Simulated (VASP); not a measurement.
Wanted: the native input for a VASP 6.6.1 run.

* Task: single point
* Functional: PBE
* Potentials or basis: VASP PAW PBE potentials, release 64 (Hg, Sb, I)
* Cutoff: 500 eV
* k mesh: 4 × 4 × 2
* Occupations: gaussian, width 0.15 eV
* Spin: no spin polarisation
* Dipole correction: no
* Further INCAR settings: ALGO = Normal; EDIFF = 1e-06; NBANDS = 26

The structure of Hg2SbI lies in POSCAR:

```
Hg2SbI
1.0
    4.2387721555     -0.0000000026      0.0000000000
   -2.1193860755      3.6708843688      0.0000000000
    0.0000000000      0.0000000000      7.9339169171
Hg Sb I
2 1 1
Direct
    0.0000000000      0.0000000000      0.2276921033
    0.0000000000      0.0000000000      0.7723078967
    0.6666666667      0.3333333333      0.0000000000
    0.3333333333      0.6666666667      0.5000000000
```

The cell was generated, and may not be a known phase.

These files were run (other wordings do the same):

INCAR

```
SYSTEM = Hg2SbI
ALGO = Normal
EDIFF = 1E-6
ENCUT = 500
GGA = PE
GGA_COMPAT = .False.
ISIF = 2
ISMEAR = 0
LASPH = .True.
LCHARG = .False.
LREAL = .False.
LWAVE = .False.
NBANDS = 26
NELM = 120
PREC = Accurate
SIGMA = 0.15
```

KPOINTS

```
k-points
0
Gamma
  4 4 2
  0 0 0
```

Potentials or basis: VASP PAW PBE potentials, release 64 (Hg, Sb, I).

Launch:

```console
$ cat potpaw_PBE.64/Hg/POTCAR potpaw_PBE.64/Sb/POTCAR potpaw_PBE.64/I/POTCAR > POTCAR
$ mpirun -np 1 vasp_std > vasp.out
```

Results of the run:

```
Pressure               : 0.0 GPa
Largest force          : 0.025 eV/Å
Band gap on the k mesh : zero (bands 18 and 19 overlap by 1.68 eV)
```

Caveat: the k points lie up to 0.43 Å⁻¹ apart, too coarse for converged energies and pressures of a metal; spin-orbit coupling is left out, which moves the levels of the heavy elements.

It took 22 s on 1 thread of Intel Xeon 8481C, with other jobs on the host, peak memory 0.25 GiB.
